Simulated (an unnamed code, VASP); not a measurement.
## C in VASP and in the unnamed code

File INCAR:

```
SYSTEM = C
PREC     = Accurate       ! precision mode
ENCUT    = 600            ! plane-wave cutoff, eV
EDIFF    = 1E-6           ! SCF threshold, eV
ISMEAR   = 0              ! smearing method
SIGMA    = 0.15           ! smearing width, eV
LREAL    = .False.        ! projectors in reciprocal space
LASPH    = .True.         ! aspherical terms in the spheres
NELM     = 120            ! most SCF steps
ALGO     = Normal         ! electronic algorithm
ISIF     = 2              ! what is computed and relaxed
LWAVE    = .False.        ! write WAVECAR
LCHARG   = .False.        ! write CHGCAR
GGA      = PS             ! functional
IVDW     = 12             ! dispersion correction
NBANDS   = 16             ! bands
GGA_COMPAT= .False.
```

Contents of KPOINTS:

```
regular mesh
0
Gamma
  18 12 10
  0 0 0
```

POSCAR

```
C
1.0
   -2.4576582504      0.0000000000      0.0000000000
    0.0000000000      0.0000000000     -3.5294825081
    0.0000000000     -4.2567889574      0.0000000000
C
4
Direct
    0.5000000000      0.0000000000      0.1596191010
    0.0000000000      0.0000000000      0.6455239695
    0.0000000000      0.0000000000      0.3403808990
    0.5000000000      0.0000000000      0.8544760305
```

Input for the unnamed code:

```yaml
crystal:
  lattice:
    - [-2.4576582504, 0.0, 0.0]
    - [0.0, 0.0, -3.5294825081]
    - [0.0, -4.2567889574, 0.0]
  atoms:
    - { symbol: C, position: [0.5, 0.0, 0.159619101] }
    - { symbol: C, position: [0.0, 0.0, 0.6455239695] }
    - { symbol: C, position: [0.0, 0.0, 0.340380899] }
    - { symbol: C, position: [0.5, 0.0, 0.8544760305] }
basis:
  ecutwfc: 520.0
kpoints:
  mp_grid: { grid: [18, 12, 10] }
hamiltonian:
  xc: pbesol
  pseudopotentials: { kind: paw, paw: { folder: soft_1 } }
  dispersion: d3bj
scf:
  occupations: { method: gaussian, width: 0.15 }
output:
  forces: true
  stress: true
  eigenvalues: true
```

Change from the starting cell: mode 8 frozen in at -0.030 Å and mode 12 at +0.060 Å (largest displacements).

Alike in both runs: task single point; functional PBEsol; dispersion D3(BJ); k mesh 18 × 12 × 10; occupations gaussian, width 0.15 eV; no spin polarisation.

|  | VASP | unnamed code |
| --- | --- | --- |
| version | VASP 6.6.1 | unnamed code |
| potentials or method | VASP PAW PBE potentials, release 64 (C) | scalar-relativistic, plane waves, PAW |
| plane-wave cutoff (eV) | 600 | 520 |
| valence electrons in the cell | 16 | 16 |

|  | VASP | unnamed code | unnamed code less VASP |
| --- | --- | --- | --- |
| gap on the k mesh at the Fermi level (eV) | none | none | - |
| pressure (GPa) | 8.1 | 7.9 | -0.25 |
| traceless stress, the component that is largest in VASP (GPa) | 19.74 | 19.20 | -0.540 |
| rms of the force components (eV/Å) | 4.515 | 4.496 | -0.0194 |

VASP's potentials were made for PBE, not for PBEsol, and the unnamed code warns of the same on its side. Atom by atom the forces differ by 0.019 eV/Å (rms over components). A gap of «none» marks a metal or a gap that the smearing closes.

Cost of the runs:

|  | VASP | unnamed code |
| --- | --- | --- |
| wall time | not given | 14 s |
| run on | 1 core | 2 threads |
| processor | Intel Xeon Platinum 8488C (Sapphire Rapids) | Arm Neoverse N1 |
| launch command | `mpirun -np 1 vasp_std > vasp.out` | `dft run input.yaml --threads 2 --pin off --max-ram 4096MiB --backend cpu --events-out ev --progress --plain --runs-dir out` |

Each run was timed once on a host shared with other jobs, which can slow it. A run may also have computed things that aren't shown. The unnamed code was a development build.
